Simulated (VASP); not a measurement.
Set up this calculation in VASP 6.6.1, as the native input.

- Task: single point
- Functional: PBEsol
- Potentials or basis: VASP PAW PBE potentials, release 64 (Cd, S)
- Cutoff: 400 eV
- k mesh: 6 × 6 × 1
- Occupations: fermi-dirac, width 0.02 eV
- Spin: no spin polarisation
- Dipole correction: yes
- Further INCAR settings: ALGO = Normal; EDIFF = 1e-06; NBANDS = 16; NELMDL = -8

The structure of CdS lies in POSCAR:

```
CdS
1.0
    4.1857129560      0.0000000000      0.0000000000
   -2.0928564780      3.6249337528      0.0000000000
    0.0000000000      0.0000000000     24.6000000000
Cd S
1 1
Direct
    0.3333333333      0.6666666667      0.3332953720
    0.6666666667      0.3333333333      0.3333712947
```

One way to write it, as run:

INCAR

```
PREC = Accurate
ENCUT = 400
EDIFF = 1E-6
ISMEAR = -1
SIGMA = 0.02
LREAL = False
LASPH = True
NELM = 120
ALGO = Normal
ISIF = 2
LWAVE = False
LCHARG = False
LDIPOL = True
IDIPOL = 3
DIPOL = 0.5 0.5 0.333
GGA = PS
NBANDS = 16
GGA_COMPAT = False
NELMDL = -8
```

KPOINTS

```
Automatic mesh
0
Gamma
  6 6 1
```

Potentials or basis: VASP PAW PBE potentials, release 64 (Cd, S).

The run is started by

```console
$ cat potpaw_PBE.64/Cd/POTCAR potpaw_PBE.64/S/POTCAR > POTCAR
$ mpirun -np 1 vasp_std > vasp.out
```

Results of the run:

```yaml
Band_gap_on_the_k_mesh: 1.67 eV
```

It took 59 s on 1 thread of Intel Xeon 8481C, on a shared host, peak memory 0.34 GiB.
